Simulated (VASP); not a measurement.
# Be2Se (P-3m1) in VASP: a series of runs

Be2Se is run at these levels: PBE; tasks: single point.

All numbers are computed with VASP 6.6.1; they aren't measurements. Logs are shortened: lines on timing, memory, paths and dates and some standing lists are left out, and cuts for length are marked.

## (1) The cell of the first run

Symmetry: P-3m1, No. 164, trigonal system. Conventional cell: a = 3.350 Å, b = 3.350 Å, c = 4.306 Å, α = 90.00°, β = 90.00°, γ = 120.00°. Within 3.1 Å of Be (site symmetry 3m) lie 3 Se at 2.36 Å and 3 Be at 2.52 Å. Within 3.1 Å of Se (site symmetry -3m) lie 6 Be at 2.36 Å.

The cell was generated, and may not be a known phase.

## (2) Single point, PBE

The input, INCAR:

```
  ALGO = Normal
  EDIFF = 1E-7
  ENCUT = 520
  GGA = PE
  ISIF = 2
  ISMEAR = 0
  LASPH = True
  LCHARG = True
  LELF = True
  LREAL = False
  LVHAR = True
  LWAVE = False
  NBANDS = 12
  NELM = 80
  PREC = Accurate
  SIGMA = 0.1
```

The input, KPOINTS:

```
k-points
0
Gamma
  12 12 16
```

The input, POSCAR:

```
Be2Se
1.0
    3.3502401048      0.0000000024      0.0000000000
   -1.6751200545      2.9013930384      0.0000000000
    0.0000000000      0.0000000000      4.3056169919
Be Se
2 1
Direct
    0.3333333333      0.6666666667      0.6878175280
    0.6666666667      0.3333333333      0.3121824720
    0.0000000000      0.0000000000      0.0000000000
```

Potentials or basis: VASP PAW PBE potentials, release 64 (Be, Se).

Command:

```
> cat potpaw_PBE.64/Be/POTCAR potpaw_PBE.64/Se/POTCAR > POTCAR
> mpirun -np 1 vasp_std > vasp.out
```

OUTCAR:

```text
EDIFF = 1E-7
   ENCUT = 520
   GGA = PE
   ISIF = 2
   ISMEAR = 0
   LASPH = True
   LREAL = False
   NELM = 80
   PREC = Accurate

 ion  position               nearest neighbor table
   1  0.333  0.667  0.688-   3 2.36   3 2.36   3 2.36
   2  0.667  0.333  0.312-   3 2.36   3 2.36   3 2.36
   3  0.000  0.000  0.000-   1 2.36   2 2.36   2 2.36   1 2.36   2 2.36   1 2.36

  LATTYP: Found a hexagonal cell.
 ALAT       =     3.3502401048
 C/A-ratio  =     1.2851666917

  Lattice vectors:

 A1 = (   3.3502401048,   0.0000000024,   0.0000000000)
 A2 = (  -1.6751200545,   2.9013930384,   0.0000000000)
 A3 = (   0.0000000000,   0.0000000000,   4.3056169919)

Analysis of symmetry for initial positions (statically):
=====================================================================
 Subroutine PRICEL returns:
 Original cell was already a primitive cell.

 Routine SETGRP: Setting up the symmetry group for a
 hexagonal supercell.

 Subroutine GETGRP returns: Found 12 space group operations
 (whereof 12 operations were pure point group operations)
 out of a pool of 24 trial point group operations.

The static configuration has the point symmetry D_3d.

Analysis of symmetry for dynamics (positions and initial velocities):
=====================================================================
 Subroutine PRICEL returns:
 Original cell was already a primitive cell.

 Routine SETGRP: Setting up the symmetry group for a
 hexagonal supercell.

 Subroutine GETGRP returns: Found 12 space group operations
 (whereof 12 operations were pure point group operations)
 out of a pool of 24 trial point group operations.

The dynamic configuration has the point symmetry D_3d.

 Subroutine INISYM returns: Found 12 space group operations
 (whereof 12 operations are pure point group operations),
 and found     1 'primitive' translations

----------------------------------------------------------------------------------------

                                     Primitive cell

  volume of cell :      41.8522

  direct lattice vectors                    reciprocal lattice vectors
     3.350240105  0.000000002  0.000000000     0.298486069  0.172331013  0.000000000
    -1.675120055  2.901393038  0.000000000    -0.000000000  0.344662025  0.000000000
     0.000000000  0.000000000  4.305616992     0.000000000  0.000000000  0.232254750

  length of vectors
     3.350240105  3.350240105  4.305616992     0.344662025  0.344662025  0.232254750

  position of ions in fractional coordinates (direct lattice)
     0.333333333  0.666666667  0.687817528
     0.666666667  0.333333333  0.312182472
     0.000000000  0.000000000  0.000000000

  ion indices of the primitive-cell ions
   primitive index   ion index
                 1           1
                 2           2
                 3           3

----------------------------------------------------------------------------------------

 KPOINTS: k-points

Automatic generation of k-mesh.
 Grid dimensions read from file:
 generate k-points for:   12   12   16

 Generating k-lattice:

  Cartesian coordinates                     Fractional coordinates (reciprocal lattice)
     0.024873839  0.014360918  0.000000000     0.083333333  0.000000000  0.000000000
    -0.000000000  0.028721835  0.000000000     0.000000000  0.083333333  0.000000000
     0.000000000  0.000000000  0.014515922     0.000000000  0.000000000  0.062500000

  Length of vectors
     0.028721835  0.028721835  0.014515922

  Shift w.r.t. Gamma in fractional coordinates (k-lattice)
     0.000000000  0.000000000  0.000000000

 Subroutine IBZKPT returns following result:
 ===========================================

 Found    255 irreducible k-points:

 Following reciprocal coordinates:
            Coordinates               Weight
  0.000000  0.000000  0.000000      1.000000
  0.083333  0.000000  0.000000      6.000000
  0.166667  0.000000  0.000000      6.000000
  0.250000  0.000000  0.000000      6.000000
  0.333333  0.000000  0.000000      6.000000
  0.416667  0.000000  0.000000      6.000000
[... 16 lines left out ...]
  0.166667  0.000000  0.062500      6.000000
 -0.000000  0.166667  0.062500      6.000000
 [... further k-points ...]
   k-points           NKPTS =    255   k-points in BZ     NKDIM =    255   number of bands    NBANDS=     12
   number of dos      NEDOS =    301   number of ions     NIONS =      3
   total plane-waves  NPLWV =  25088
   dimension x,y,z NGX =    28 NGY =   28 NGZ =   32
   dimension x,y,z NGXF=    56 NGYF=   56 NGZF=   64
   ions per type =               2   1
   NGX,Y,Z   is equivalent  to a cutoff of  13.89, 13.89, 12.36 a.u.
   NGXF,Y,Z  is equivalent  to a cutoff of  27.79, 27.79, 24.71 a.u.
 SYSTEM =  unknown system
   PREC   = accura    normal or accurate (medium, high low for compatibility)
   ISTART =      0    job   : 0-new  1-cont  2-samecut
   ICHARG =      2    charge: 1-file 2-atom 10-const
   ISPIN  =      1    spin polarized calculation?
   LNONCOLLINEAR =      F non collinear calculations
   LSORBIT =      F    spin-orbit coupling
   LASPH  =      T    aspherical Exc in radial PAW
   ENCUT  =  520.0 eV  38.22 Ry    6.18 a.u.   6.23  6.23  8.01*2*pi/ulx,y,z
   NELM   =     80;   NELMIN=  2; NELMDL= -5     # of ELM steps
   EDIFF  = 0.1E-06   stopping-criterion for ELM
   LREAL  =      F    real-space projection
   EDIFFG = 0.1E-05   stopping-criterion for IOM
   NSW    =      0    number of steps for IOM
   IBRION =     -1    ionic relax: 0-MD 1-quasi-New 2-CG
   NFREE  =      0    steps in history (QN), initial steepest desc. (CG)
   ISIF   =      2    stress and relaxation
   ISYM   =      2    0-nonsym 1-usesym 2-fastsym
   POTIM  = 0.5000    time-step for ionic-motion
   TEBEG  =    0.0;   TEEND  =   0.0 temperature during run
   PSTRESS=    0.0 pullay stress
   NELECT =      10.0000    total number of electrons
   NUPDOWN=      -1.0000    fix difference up-down
   EMIN   =  10.00;   EMAX   =-10.00  energy-range for DOS
   EFERMI =   0.00;   METHOD = LEGACY
   ISMEAR =     0;   SIGMA  =   0.10  broadening in eV -4-tet -1-fermi 0-gaus
   EFERMI_NEDOS =   21; number of points for ismear=-14 and -15
   IALGO  =     38    algorithm
   IMIX   =      4    mixing-type and parameters
     AMIX     =   0.40;   BMIX     =  1.00
     AMIX_MAG =   1.60;   BMIX_MAG =  1.00
  volume/ion in A,a.u.               =      13.95        94.14
  Fermi-wavevector in a.u.,A,eV,Ry     =   1.015864  1.919704 14.040933  1.031979
  Thomas-Fermi vector in A             =   2.149174
   LORBIT       =      0    0 simple, 1 ext, 2 COOP (PROOUT), +10 PAW based schemes
   GGA     = PE    functional components
   LHFCALC =     F    Hartree Fock is set to
   AEXX    =    0.0000 exact exchange contribution
   IVDW    =     0    specifies the selected vdW correction
   LEPSILON=     F    determine dielectric tensor
   LRPA    =     F    only Hartree local field effects (RPA)
 non-spin polarized calculation
 Gauss-broadening in eV      SIGMA  =   0.10
  energy-cutoff  :      520.00
  volume of cell :       41.85
 maximum number of plane-waves:      1148
 NGX is ok and might be reduce to    28

 number of electron      10.0000000 magnetization

 Free energy of the ion-electron system (eV)
  ---------------------------------------------------
  ext. energy  EPLUGINS =         0.00000000
  ---------------------------------------------------
  free energy    TOTEN  =       -10.13530598 eV

  energy without entropy =      -10.13284796  energy(sigma->0) =      -10.13407697

 E-fermi :   5.3630     XC(G=0):  -9.9810

 val. band max:        5.3578097111   @ k =   0.2500   0.0000   0.5000
 cond. band min:       5.3732370560   @ k =  -0.2500  -0.4167   0.2500
 fundamental gap:      0.0154273449
 Fermi energy:         5.3629758586

 k-point     1 :       0.0000    0.0000    0.0000
  band No.  band energies     occupation
      1     -10.2123      2.00000
      2       0.0027      2.00000
      3       1.2770      2.00000
      4       4.3616      2.00000
      5       4.3616      2.00000
      6       8.8799      0.00000
      7       8.8799      0.00000
      8       9.4595      0.00000
      9      13.8446      0.00000
     10      14.3326      0.00000
     11      14.3326      0.00000
     12      15.6155      0.00000

 k-point     2 :       0.0833    0.0000    0.0000
  band No.  band energies     occupation
      1     -10.1261      2.00000
      2       0.0834      2.00000
      3       1.3511      2.00000
      4       3.6220      2.00000
      5       4.1277      2.00000
      6       8.6882      0.00000
      7       9.1911      0.00000
      8      10.2074      0.00000
      9      13.2241      0.00000
     10      13.9969      0.00000
     11      14.1419      0.00000
     12      15.0989      0.00000

 k-point     3 :       0.1667    0.0000    0.0000
  band No.  band energies     occupation
      1      -9.8747      2.00000
      2       0.3191      2.00000
      3       1.3693      2.00000
      4       2.3785      2.00000
      5       3.6069      2.00000
      6       8.1287      0.00000
      7       9.8831      0.00000
      8      11.3711      0.00000
      9      11.8655      0.00000
     10      13.3206      0.00000
     11      13.7593      0.00000
     12      14.2499      0.00000
[... 286 lines left out ...]
 k-point    23 :       0.1667    0.0000    0.0625
  band No.  band energies     occupation
      1      -9.8672      2.00000
      2       0.0160      2.00000
      3       1.5954      2.00000
      4       2.5228      2.00000
      5       3.6303      2.00000
      6       8.2199      0.00000
      7       9.6495      0.00000
      8      10.7911      0.00000
      9      11.9735      0.00000
     10      13.9351      0.00000
     11      14.2030      0.00000
     12      14.5541      0.00000

 k-point    24 :      -0.0000    0.1667    0.0625
  band No.  band energies     occupation
      1      -9.8673      2.00000
      2       0.0292      2.00000
      3       1.6135      2.00000
      4       2.4756      2.00000
      5       3.6055      2.00000
      6       8.0492      0.00000
      7      10.1366      0.00000
      8      11.5822      0.00000
      9      12.0550      0.00000
     10      12.6372      0.00000
     11      13.2952      0.00000
     12      14.0472      0.00000

 [... further k-points ...]

------------------------ aborting loop because EDIFF is reached ----------------------------------------

  FORCE on cell =-STRESS in cart. coord.  units (eV):
  Direction    XX          YY          ZZ          XY          YZ          ZX
  --------------------------------------------------------------------------------------
  -------------------------------------------------------------------------------------
  Total        0.0428094      0.0428094      0.0201243     -0.0000000     -0.0000000     -0.0000000
  in kB        1.6388232      1.6388232      0.7703965     -0.0000000     -0.0000000     -0.0000000
  external PRESSURE =       1.3493476 kB  Pullay stress =       0.0000000 kB

 VOLUME and BASIS-vectors are now :
 -----------------------------------------------------------------------------
  energy-cutoff  :      520.00
  volume of cell :       41.85
      direct lattice vectors                 reciprocal lattice vectors
     3.350240105  0.000000002  0.000000000     0.298486069  0.172331013  0.000000000
    -1.675120055  2.901393038  0.000000000    -0.000000000  0.344662025  0.000000000
     0.000000000  0.000000000  4.305616992     0.000000000  0.000000000  0.232254750

 POSITION                                       TOTAL-FORCE (eV/Angst)
 -----------------------------------------------------------------------------------
     -0.00000      1.93426      2.96148        -0.000000      0.000000     -0.016553
      1.67512      0.96713      1.34414         0.000000      0.000000      0.016553
      0.00000      0.00000      0.00000        -0.000000      0.000000      0.000000
 -----------------------------------------------------------------------------------
    total drift:                                0.000000      0.000000     -0.000000

  FREE ENERGIE OF THE ION-ELECTRON SYSTEM (eV)
  ---------------------------------------------------
  free  energy   TOTEN  =       -10.1353059789 eV

  energy  without entropy=      -10.1328479614  energy(sigma->0) =      -10.13407697
```

Run time: 50 s. Hardware: 1 thread of AMD EPYC 9R45 (Zen 5), shared host; peak memory 0.24 GiB.

Results:

```
Free energy            : -10.1353 eV
Pressure               : 0.1 GPa
Largest force          : 0.017 eV/Å
Band gap on the k mesh : zero (bands 5 and 6 overlap by 2.51 eV)
```

Forces on the atoms (eV/Å):
```
Be   0.000  0.000 -0.017
Be   0.000  0.000  0.017
Se   0.000  0.000  0.000
```

Stress tensor (GPa, compression positive):
```
0.16 0.00 0.00
0.00 0.16 0.00
0.00 0.00 0.08
```

Levels at points of the mesh, in eV from the Fermi level:
| k point | band 1 | band 2 | band 3 | band 4 | band 5 | band 6 | band 7 | band 8 | band 9 | band 10 |
| --- | --- | --- | --- | --- | --- | --- | --- | --- | --- | --- |
| (0.00, 0.00, 0.00) | -15.58 | -5.36 | -4.09 | -1.00 | -1.00 | 3.52 | 3.52 | 4.10 | 8.48 | 8.97 |
| (0.50, 0.00, 0.00) | -13.77 | -7.83 | -3.66 | -3.14 | -0.59 | -0.15 | 1.18 | 3.93 | 5.97 | 6.12 |
| (0.00, 0.00, 0.50) | -15.36 | -8.08 | -0.83 | -0.83 | 0.75 | 3.78 | 4.80 | 4.80 | 5.73 | 5.73 |
| (0.50, 0.00, 0.50) | -13.58 | -7.44 | -5.60 | -2.86 | -2.68 | 1.94 | 2.30 | 3.38 | 7.91 | 9.79 |

## (3) Single point, PBE

The input, INCAR:

```
  PREC = Accurate
  ENCUT = 520
  EDIFF = 1E-7
  ISMEAR = 0
  SIGMA = 0.1
  LREAL = F
  LASPH = T
  NELM = 60
  ALGO = Normal
  ISIF = 2
  LWAVE = F
  LCHARG = F
  GGA = PE
  NBANDS = 12
```

The input, KPOINTS:

```
regular mesh
0
Gamma
  18 18 12
```

The input, POSCAR:

```
Be2Se
1.0
    3.3492732641      0.0000000024      0.0000000000
   -1.6746366341      2.9005557297      0.0000000000
    0.0000000000      0.0000000000      4.3145033852
Be Se
2 1
Direct
    0.3333333333      0.6666666667      0.6882307284
    0.6666666667      0.3333333333      0.3117692716
    0.0000000000      0.0000000000      0.0000000000
```

Potentials or basis: VASP PAW PBE potentials, release 64 (Be, Se).

Command:

```
> cat potpaw_PBE.64/Be/POTCAR potpaw_PBE.64/Se/POTCAR > POTCAR
> mpirun -np 1 vasp_std > vasp.out
```

OUTCAR:

```text
PREC = Accurate
   ENCUT = 520
   EDIFF = 1E-7
   ISMEAR = 0
   LREAL = F
   LASPH = T
   NELM = 60
   ISIF = 2
   GGA = PE

 ion  position               nearest neighbor table
   1  0.333  0.667  0.688-   3 2.36   3 2.36   3 2.36
   2  0.667  0.333  0.312-   3 2.36   3 2.36   3 2.36
   3  0.000  0.000  0.000-   1 2.36   2 2.36   1 2.36   2 2.36   2 2.36   1 2.36

  LATTYP: Found a hexagonal cell.
 ALAT       =     3.3492732641
 C/A-ratio  =     1.2881909134

  Lattice vectors:

 A1 = (   3.3492732641,   0.0000000024,   0.0000000000)
 A2 = (  -1.6746366341,   2.9005557297,   0.0000000000)
 A3 = (   0.0000000000,   0.0000000000,   4.3145033852)

Analysis of symmetry for initial positions (statically):
=====================================================================
 Subroutine PRICEL returns:
 Original cell was already a primitive cell.

 Routine SETGRP: Setting up the symmetry group for a
 hexagonal supercell.

 Subroutine GETGRP returns: Found 12 space group operations
[... 180 lines left out ...]
      4       4.3611      2.00000
      5       4.3611      2.00000
      6       8.8830      0.00000
      7       8.8830      0.00000
      8       9.4588      0.00000
      9      13.8373      0.00000
     10      14.3080      0.00000
     11      14.3080      0.00000
     12      15.6173      0.00000
[... 331 lines left out ...]
 k-point    24 :       0.3889    0.1111    0.0000
  band No.  band energies     occupation
      1      -8.4288      2.00000
      2      -2.1760      2.00000
      3       1.3606      2.00000
      4       1.6862      2.00000
      5       4.4394      2.00000
      6       5.9922      0.00000
      7       7.0615      0.00000
      8      10.0647      0.00000
      9      10.3848      0.00000
     10      10.6776      0.00000
     11      15.3076      0.00000
     12      15.6797      0.00000

 [... further k-points ...]

------------------------ aborting loop because EDIFF is reached ----------------------------------------

  FORCE on cell =-STRESS in cart. coord.  units (eV):
  Direction    XX          YY          ZZ          XY          YZ          ZX
  --------------------------------------------------------------------------------------
  -------------------------------------------------------------------------------------
  Total        0.0353708      0.0353708      0.0286411      0.0000000      0.0000000     -0.0000000
  in kB        1.3520509      1.3520509      1.0948079      0.0000000      0.0000000     -0.0000000
  external PRESSURE =       1.2663033 kB  Pullay stress =       0.0000000 kB

 VOLUME and BASIS-vectors are now :
 -----------------------------------------------------------------------------
  energy-cutoff  :      520.00
  volume of cell :       41.91
      direct lattice vectors                 reciprocal lattice vectors
     3.349273264  0.000000002  0.000000000     0.298572234  0.172380760  0.000000000
    -1.674636634  2.900555730  0.000000000    -0.000000000  0.344761519  0.000000000
     0.000000000  0.000000000  4.314503385     0.000000000  0.000000000  0.231776386

 POSITION                                       TOTAL-FORCE (eV/Angst)
 -----------------------------------------------------------------------------------
     -0.00000      1.93370      2.96937        -0.000000     -0.000000     -0.013707
      1.67464      0.96685      1.34513         0.000000      0.000000      0.013707
      0.00000      0.00000      0.00000        -0.000000     -0.000000      0.000000
 -----------------------------------------------------------------------------------
    total drift:                               -0.000000      0.000000     -0.000000

  FREE ENERGIE OF THE ION-ELECTRON SYSTEM (eV)
  ---------------------------------------------------
  free  energy   TOTEN  =       -10.1353899933 eV

  energy  without entropy=      -10.1332813205  energy(sigma->0) =      -10.13433566
```

OSZICAR:

```text
N       E                     dE             d eps       ncg     rms          rms(c)
DAV:   1     0.162083590837E+02    0.16208E+02   -0.42299E+03  9456   0.704E+02
DAV:   2    -0.880093640442E+01   -0.25009E+02   -0.23337E+02 12576   0.112E+02
DAV:   3    -0.101412310656E+02   -0.13403E+01   -0.13296E+01 12708   0.225E+01
DAV:   4    -0.101490174017E+02   -0.77863E-02   -0.77833E-02 11336   0.199E+00
DAV:   5    -0.101490557261E+02   -0.38324E-04   -0.38320E-04 12564   0.139E-01    0.391E+00
DAV:   6    -0.101372549896E+02    0.11801E-01   -0.85978E-03 11512   0.537E-01    0.236E+00
DAV:   7    -0.101352488297E+02    0.20062E-02   -0.14855E-02 11832   0.777E-01    0.858E-02
DAV:   8    -0.101353605304E+02   -0.11170E-03   -0.76670E-04 11092   0.178E-01    0.400E-02
DAV:   9    -0.101353888981E+02   -0.28368E-04   -0.43849E-05 12132   0.475E-02    0.876E-03
DAV:  10    -0.101353899591E+02   -0.10610E-05   -0.69743E-06 11464   0.142E-02    0.169E-03
DAV:  11    -0.101353899933E+02   -0.34205E-07   -0.34320E-07 11788   0.409E-03
   1 F= -.10135390E+02 E0= -.10134336E+02  d E =-.210867E-02
```

It took 68 s on 1 thread of AMD EPYC 9R45 (Zen 5), shared host; peak memory 0.29 GiB.

Results:

* Free energy: -10.1354 eV
* Pressure: 0.1 GPa
* Largest force: 0.014 eV/Å
* Band gap on the k mesh: zero (bands 5 and 6 overlap by 2.48 eV)

Forces in eV/Å, atoms in the order of the input:
```
Be   0.000  0.000 -0.014
Be   0.000  0.000  0.014
Se   0.000  0.000  0.000
```
